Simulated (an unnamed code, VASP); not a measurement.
**Ga: VASP beside the unnamed code**

The input INCAR:

```
ALGO = Normal
EDIFF = 1E-8
ENCUT = 520
GGA = PS
ISIF = 2
ISMEAR = -1
LASPH = T
LCHARG = F
LEFG = T
LREAL = F
LWAVE = F
NBANDS = 34
NELM = 80
PREC = Accurate
SIGMA = 0.05
```

KPOINTS

```
k-points
0
Gamma
  9 9 8
```

The input POSCAR:

```
Ga
1.0
    2.2553500000     -3.8224000000      0.0000000000
    2.2553500000      3.8224000000      0.0000000000
    0.0000000000      0.0000000000      4.4715330000
Ga
4
Direct
    0.1525000000      0.8475000000      0.0785000000
    0.6525000000      0.3475000000      0.4215000000
    0.8475000000      0.1525000000      0.9215000000
    0.3475000000      0.6525000000      0.5785000000
```

Input for the unnamed code:

```yaml
crystal:
  lattice:
    - [2.25535, -3.8224, 0.0]
    - [2.25535, 3.8224, 0.0]
    - [0.0, 0.0, 4.471533]
  atoms:
    - { symbol: Ga, position: [0.1525, 0.8475, 0.0785] }
    - { symbol: Ga, position: [0.6525, 0.3475, 0.4215] }
    - { symbol: Ga, position: [0.8475, 0.1525, 0.9215] }
    - { symbol: Ga, position: [0.3475, 0.6525, 0.5785] }
kpoints:
  mp_grid: { grid: [9, 9, 8] }
scf:
  occupations: { method: fermi_dirac, width: 0.05 }
hamiltonian:
  xc: pbesol
  pseudopotentials: { kind: paw }
output:
  forces: true
  stress: true
  eigenvalues: true
  efg: { contact_densities: true }
```

Change from the starting cell: zz strain of -1 %, PAW files.

Alike in both runs: task electric field gradients; functional PBEsol; k mesh 9 × 9 × 8; occupations fermi-dirac, width 0.05 eV; no spin polarisation.

|  | VASP | unnamed code |
| --- | --- | --- |
| version | VASP 6.6.1 | unnamed code |
| potentials or method | VASP PAW PBE potentials, release 64 (Ga_d) | PAW with the unnamed code's default frozen-core files, scalar-relativistic |
| plane-wave cutoff (eV) | 520 | 420 |
| valence electrons in the cell | 52 | 52 |

```csv
,VASP,unnamed code,unnamed code less VASP
pressure (GPa),-0.6,-0.6,-0.06
"traceless stress, the component that is largest in VASP (GPa)",1.06,1.08,+0.013
rms of the force components (eV/Å),0.237,0.240,+0.0033
size of Vzz on the site where it differs most (V/Å²),52.0,54.2,+2.14
```

VASP's potentials were made for PBE, not for PBEsol. Atom by atom the forces differ by 0.003 eV/Å (rms over components).

Run times:

- unnamed code: 4.9 s of wall time on 1 thread of an AMD EPYC 9R45 (Zen 5), started by `dft run input.yaml --threads 1 --pin off --max-ram 6144MiB --backend cpu --events-out ev --progress --plain --runs-dir out`.

Each run was timed once on a host shared with other jobs, which can slow it. A time includes anything else that the run computed. The unnamed code was a development build.
